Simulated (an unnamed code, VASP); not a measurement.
# Two plane-wave programs on HfAl2N3

```
CELL_PARAMETERS angstrom
3.24245 0.00000 0.00000
-1.62123 2.80805 0.00000
0.00000 0.00000 15.96740
ATOMIC_POSITIONS crystal
Hf 0.66667 0.33333 0.82523
Hf 0.33333 0.66667 0.01293
Al 0.66667 0.33333 0.18571
Al 0.66667 0.33333 0.49312
Al 0.33333 0.66667 0.33932
Al 0.33333 0.66667 0.64675
N 0.66667 0.33333 0.30599
N 0.66667 0.33333 0.61343
N 0.66667 0.33333 0.95992
N 0.33333 0.66667 0.15160
N 0.33333 0.66667 0.45958
N 0.33333 0.66667 0.76641
```

Alike in both runs: functional PBE; k mesh 12 × 12 × 4; occupations gaussian, width 0.1 eV; no spin polarisation.

The unnamed code relaxed the structure, and its values are those at the end. VASP's run is a single point on that final structure, the one shown.

|  | VASP | unnamed code |
| --- | --- | --- |
| version | VASP 6.6.1 | unnamed code |
| potentials or method | VASP PAW PBE potentials, release 64 (Hf_pv, Al, N) | scalar-relativistic, plane waves, PAW |
| plane-wave cutoff (eV) | 520 | 420 |
| valence electrons in the cell | 62 | 94 |

```csv
,VASP,unnamed code,unnamed code less VASP
gap on the k mesh at the Fermi level (eV),none,none,-
pressure (GPa),-0.5,0.0,+0.51
rms of the force components (eV/Å),0.014,0.002,-0.0121
```

A gap of «none» marks a metal or a gap that the smearing closes. VASP's potentials hold 62 valence electrons a cell and the unnamed code's 94, so a difference there can come from the potentials and not from the codes.

Spin-orbit coupling is off throughout.

How long it took:

- unnamed code: 11 min of wall time on 1 thread of an Intel Xeon at 2.5 GHz (Skylake/Cascade Lake), started by `dft run input.yaml --threads 1 --pin off --max-ram 2560MiB --backend cpu --events-out ev --progress --plain --runs-dir out`.

Each time is that of a single run on a shared host, so it is rough. The unnamed code's time covers its whole relaxation, of 5 steps. The unnamed code was a development build.
